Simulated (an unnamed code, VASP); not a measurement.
## Two plane-wave programs on GaN

```
CELL_PARAMETERS angstrom
3.18000 0.00000 0.00000
-1.59000 2.75396 0.00000
0.00000 0.00000 5.16600
ATOMIC_POSITIONS crystal
Ga 0.33333 0.66667 0.94193
Ga 0.66667 0.33333 0.50000
N 0.33333 0.66667 0.37500
N 0.66667 0.33333 0.87500
```

Alike in both runs: task single point; functional PBE; k mesh 12 × 12 × 6; occupations gaussian, width 0.05 eV; no spin polarisation.

```csv
,VASP,unnamed code
version,VASP 6.6.1,unnamed code
potentials or method,"VASP PAW PBE potentials, release 64 (Ga_d, N), cutoff 520 eV","scalar-relativistic, plane waves, PAW"
valence electrons in the cell,36,36
```

The unnamed code gave:

| Item | Value |
| --- | --- |
| gap on the k mesh at the Fermi level (eV) | 1.48 |
| pressure (GPa) | 11.2 |
| traceless stress, the component that is largest in VASP (GPa) | -6.08 |
| rms of the force components (eV/Å) | 1.242 |

What did VASP give for the same quantities?

gap on the k mesh at the Fermi level (eV): 1.48; pressure (GPa): 11.1; traceless stress, the component that is largest in VASP (GPa): -5.96; rms of the force components (eV/Å): 1.246.

Atom by atom the forces differ by 0.007 eV/Å (rms over components).

How long it took:

- unnamed code: 3.2 s of wall time on 2 threads of an Intel Xeon Platinum 8488C (Sapphire Rapids), started by `dft run input.yaml --threads 2 --pin off --max-ram 5120MiB --backend cpu --events-out ev --progress --plain --runs-dir out`.

Each time is that of a single run on a shared host, so it is rough. A time includes anything else that the run computed. The unnamed code was a development build. These times show the scale of the cost.
